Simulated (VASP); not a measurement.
Here is a VASP 6.6.1 calculation.

File INCAR:

```
SYSTEM = Ti
ALGO = Normal ; DIPOL = 0.5 0.5 0.500
EDIFF = 1E-7 ; EDIFFG = -0.02
ENCUT = 520 ; GGA = PS
IBRION = 2 ; IDIPOL = 3
ISIF = 2 ; ISMEAR = 0
KPAR = 8 ; LASPH = .TRUE.
LCHARG = .FALSE. ; LDIPOL = .TRUE.
LREAL = .FALSE. ; LWAVE = .FALSE.
NELM = 100 ; NSW = 80
PREC = Accurate ; SIGMA = 0.1
```

KPOINTS

```
k-points
0
G
  12 8 1
  0 0 0
```

POSCAR

```
Ti
1.0
    2.9004758373      0.0000000000      0.0000000000
    0.0000000000      4.5909212533      0.0000000000
    0.0000000000      0.0000000000     28.3967240436
Ti
12
Direct
    0.0000000000      0.7500000000      0.2641149729
    0.5000000000      0.2500000000      0.2936006012
    0.5000000000      0.7500000000      0.3525718580
    0.0000000000      0.2500000000      0.3820574864
    0.0000000000      0.7500000000      0.4410287432
    0.5000000000      0.2500000000      0.4705143716
    0.5000000000      0.7500000000      0.5294856284
    0.0000000000      0.2500000000      0.5589712568
    0.0000000000      0.7500000000      0.6179425136
    0.5000000000      0.2500000000      0.6474281420
    0.5000000000      0.7500000000      0.7063993988
    0.0000000000      0.2500000000      0.7358850271
```

Potentials or basis: VASP PAW PBE potentials, release 64 (Ti_sv).

Run with:

```bash
$ cat potpaw_PBE.64/Ti_sv/POTCAR > POTCAR
$ mpirun -np 8 vasp_std > vasp.out
```

**Question.** What does it give for the energy gained by relaxing?

**Answer.** 4.0 meV/atom.

**Question.** Estimate the band gap on the k mesh.

**Answer.** Zero (bands 72 and 73 overlap by 0.57 eV).

Step by step:
```csv
step,energy change (eV),largest force (eV/Å),pressure (GPa)
1,0.0000,0.3030,-1.67
2,-0.0170,0.2344,-1.56
3,-0.0416,0.1100,-1.23
4,-0.0418,0.1077,-1.19
5,-0.0446,0.0577,-1.15
6,-0.0457,0.0789,-1.10
7,-0.0468,0.0428,-1.08
8,-0.0473,0.0511,-1.06
9,-0.0479,0.0184,-1.03
```

Caveat: the PAW data sets were made with another functional, which shifts forces and pressure a little.

The PBEsol relaxation behind this (12 atoms in its input) needed 31 min of wall time on 8 MPI ranks of AMD EPYC 9R45 (Zen 5). The host was shared with other jobs, which can slow a run.
